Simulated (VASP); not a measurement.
Set up this calculation in VASP 6.6.1, as the native input.

```yaml
Task: relaxation of cell and atoms
Functional: r2SCAN
Potentials_or_basis: VASP PAW PBE potentials, release 64 (Si)
Cutoff: 550 eV
k_mesh: 13 × 13 × 12
Occupations: methfessel-paxton, width 0.1 eV
Spin: no spin polarisation
Dipole_correction: no
Further_INCAR_settings: ALGO = Normal; EDIFF = 1e-07; IBRION = 2; EDIFFG = -0.01; NSW = 50; ISIF = 3
```

The system is Si.

```
Si
1.0
     2.52700    0.00000    0.00000
    -1.26350    2.18845    0.00000
     0.00000    0.00000    2.37300
Si
1
Cartesian
  0.0000 0.0000 0.0000
```

This isn't the form of Si at room conditions, which is diamond.

One way to write it, as run:

POSCAR

```
Si
1.0
    2.5270000000      0.0000000000      0.0000000000
   -1.2635000000      2.1884462000      0.0000000000
    0.0000000000      0.0000000000      2.3730000000
Si
1
Direct
    0.0000000000      0.0000000000      0.0000000000
```

INCAR.step1

```
SYSTEM = Si
ALGO = Normal
EDIFF = 1E-5
EDIFFG = -0.005
ENCUT = 550
GGA = PE
GGA_COMPAT = .FALSE.
IBRION = 2
ISIF = 3
ISMEAR = 1
LASPH = .TRUE.
LCHARG = .FALSE.
LREAL = .FALSE.
LWAVE = .TRUE.
NELM = 120
NELMIN = 4
NSW = 100
PREC = Accurate
SIGMA = 0.1
```

INCAR.step2

```
SYSTEM = Si
ALGO = Normal
EDIFF = 1E-7
EDIFFG = -0.01
ENCUT = 550
GGA_COMPAT = .FALSE.
IBRION = 2
ISIF = 3
ISMEAR = 1
ISTART = 1
LASPH = .TRUE.
LCHARG = .FALSE.
LMIXTAU = .TRUE.
LREAL = .FALSE.
LWAVE = .FALSE.
METAGGA = R2SCAN
NELM = 120
NELMIN = 4
NSW = 50
PREC = Accurate
SIGMA = 0.1
```

KPOINTS

```
k-points
0
G
  13 13 12
  0 0 0
```

Potentials or basis: VASP PAW PBE potentials, release 64 (Si).

The run is started by

```sh
$ cat potpaw_PBE.64/Si/POTCAR > POTCAR
$ cp INCAR.step1 INCAR
$ mpirun -np 1 vasp_std > vasp.out
$ cp INCAR.step2 INCAR
$ mpirun -np 1 vasp_std > vasp.out
```

Results of the run:

```yaml
Relaxed_volume: 14.93 Å³/atom
Relaxed_cell: a = 2.632 Å, b = 2.632 Å, c = 2.490 Å, α = 90.00°, β = 90.00°, γ = 120.00°
Space_group_after_relaxing_to_0.1_Å: P6/mmm (No. 191)
Energy_gained_by_relaxing: 96.6 meV/atom
Ionic_steps: 7
Pressure_after_relaxing: 0.1 GPa
Band_gap_on_the_k_mesh: zero (bands 2 and 3 overlap by 11.78 eV)
```

Caveat: the PAW data sets were made with another functional, which shifts forces and pressure a little.

It took 4.1 min on 1 thread of Intel Xeon 8481C, with other jobs on the host, peak memory 0.13 GiB.
